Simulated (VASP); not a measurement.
Bi2H: single point with PBE

Bi2H:

```
CELL_PARAMETERS angstrom
2.17407 -1.44746 -0.03156
2.17407 1.44746 -0.03156
-0.47949 0.00000 4.34061
ATOMIC_POSITIONS crystal
Bi 0.77026 0.77026 0.73214
Bi 0.22974 0.22974 0.26786
H 0.50000 0.50000 0.00000
```

```yaml
Program: VASP 6.6.1
Task: single point
Functional: PBE
Potentials_or_basis: VASP PAW PBE potentials, release 64 (Bi_d, H)
Cutoff: 520 eV
k_mesh: 8 × 8 × 4
Occupations: gaussian, width 0.1 eV
Spin: no spin polarisation
```

```
Pressure               : 366.5 GPa
Largest force          : 5.190 eV/Å
Band gap on the k mesh : zero (an odd number of electrons rules out a gap without spin polarisation)
```

Forces in eV/Å, atoms in the order of the input:
```
Bi   1.276  0.000  5.030
Bi  -1.276  0.000 -5.030
H    0.000  0.000  0.000
```

Stress tensor (GPa, compression positive):
```
362.84   0.00 -14.72
  0.00 361.24   0.00
-14.72   0.00 375.48
```

Levels at points of the mesh, in eV from the Fermi level:
```tsv
k point	band 11	band 12	band 13	band 14	band 15	band 16	band 17	band 18	band 19	band 20
(0.00, 0.00, 0.00)	-24.04	-14.57	-13.11	1.07	3.99	6.78	7.87	7.92	9.54	10.44
(0.50, 0.00, 0.00)	-16.14	-15.15	-7.47	-7.23	-5.35	-3.35	2.01	3.61	5.61	10.50
(0.50, 0.50, 0.00)	-14.49	-13.09	-7.71	-5.30	-4.27	-4.08	-2.83	3.12	3.86	4.51
(0.00, 0.00, 0.50)	-22.16	-21.62	-2.54	-2.07	4.03	4.78	6.46	9.08	9.78	9.94
(0.50, 0.00, 0.50)	-14.60	-13.30	-12.34	-12.20	0.63	0.88	1.25	3.84	5.51	8.75
(0.50, 0.50, 0.50)	-12.58	-12.12	-11.26	-9.33	-1.36	-0.73	-0.37	2.34	2.73	6.77
```

It took 23 s on 1 thread of AMD EPYC 9R45 96-Core Processor (Zen 5) (shared host), peak memory 0.13 GiB.

Caveat: the k points lie up to 0.36 Å⁻¹ apart, too coarse for converged energies and pressures of a metal; spin-orbit coupling is left out, which moves the levels of the heavy elements; forces of over 1 eV/Å act on the atoms, so gaps and moduli don't describe the material at rest.
